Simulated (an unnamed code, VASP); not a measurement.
**Sn2TeS3: VASP beside the unnamed code**

INCAR

```
  PREC = Accurate
  ENCUT = 520
  EDIFF = 1E-6
  ISMEAR = 0
  SIGMA = 0.1
  LREAL = False
  LASPH = True
  NELM = 80
  ALGO = Normal
  ISIF = 2
  LWAVE = False
  LCHARG = True
  GGA = PE
  LELF = True
  LVHAR = True
  NBANDS = 35
```

KPOINTS

```
regular mesh
0
Gamma
  6 6 2
```

The input POSCAR:

```
Sn2TeS3
1.0
    4.1757836900      0.0000000000      0.0000000000
   -2.0878918500      3.6163347600      0.0000000000
    0.0000000000      0.0000000000      9.9732230100
Sn Te S
2 1 3
Direct
    0.3333333300      0.6666666700      0.6755830000
    0.6666666700      0.3333333300      0.3244170000
    0.0000000000      0.0000000000      0.0000000000
    0.0000000000      0.0000000000      0.5000000000
    0.3333333300      0.6666666700      0.1780850000
    0.6666666700      0.3333333300      0.8219150000
```

Input for the unnamed code:

```yaml
crystal:
  lattice:
    - [4.17578369, 0.0, 0.0]
    - [-2.08789185, 3.61633476, 0.0]
    - [0.0, 0.0, 9.97322301]
  atoms:
    - { symbol: Sn, position: [0.33333333, 0.66666667, 0.675583] }
    - { symbol: Sn, position: [0.66666667, 0.33333333, 0.324417] }
    - { symbol: Te, position: [0.0, 0.0, 0.0] }
    - { symbol: S, position: [0.0, 0.0, 0.5] }
    - { symbol: S, position: [0.33333333, 0.66666667, 0.178085] }
    - { symbol: S, position: [0.66666667, 0.33333333, 0.821915] }
basis:
  ecutwfc: 420
kpoints:
  mp_grid: { grid: [6, 6, 2] }
hamiltonian:
  xc: pbe
scf:
  occupations: { method: gaussian, width: 0.1 }
  lower_state_search: "off"
output:
  forces: true
  stress: true
  eigenvalues: true
```

Change from the starting cell: species swapped into the Zr3HC2 type (P-3m1, No. 164).

Alike in both runs: task single point; functional PBE; k mesh 6 × 6 × 2; occupations gaussian, width 0.1 eV; no spin polarisation.

|  | VASP | unnamed code |
| --- | --- | --- |
| version | VASP 6.6.1 | unnamed code |
| potentials or method | VASP PAW PBE potentials, release 64 (Sn_d, Te, S) | scalar-relativistic, plane waves, PAW |
| plane-wave cutoff (eV) | 520 | 420 |
| valence electrons in the cell | 52 | 62 |

|  | VASP | unnamed code | unnamed code less VASP |
| --- | --- | --- | --- |
| gap on the k mesh at the Fermi level (eV) | none | none | - |
| pressure (GPa) | -1.1 | -1.0 | +0.09 |
| traceless stress, the component that is largest in VASP (GPa) | -1.46 | -1.47 | -0.007 |
| rms of the force components (eV/Å) | 0.081 | 0.080 | -0.0009 |

Atom by atom the forces differ by 0.001 eV/Å (rms over components). A gap of «none» marks a metal or a gap that the smearing closes. VASP's potentials hold 52 valence electrons a cell and the unnamed code's 62, so a difference there can come from the potentials and not from the codes.

Spin-orbit coupling is off throughout.

How long it took:

|  | VASP | unnamed code |
| --- | --- | --- |
| wall time | not given | 21 s |
| run on | 1 core | 1 thread |
| processor | Intel Xeon 8259CL | Intel Xeon at 2.5 GHz (Skylake/Cascade Lake) |
| launch command | `mpirun -np 1 vasp_std > vasp.out` | `dft run input.yaml --threads 1 --pin off --max-ram 2560MiB --backend cpu --events-out ev --progress --plain --runs-dir out` |

Each time is that of a single run on a host shared with other jobs, which can slow it. A run may also have computed things that aren't shown. The unnamed code was a development build. These times show the scale of the cost.
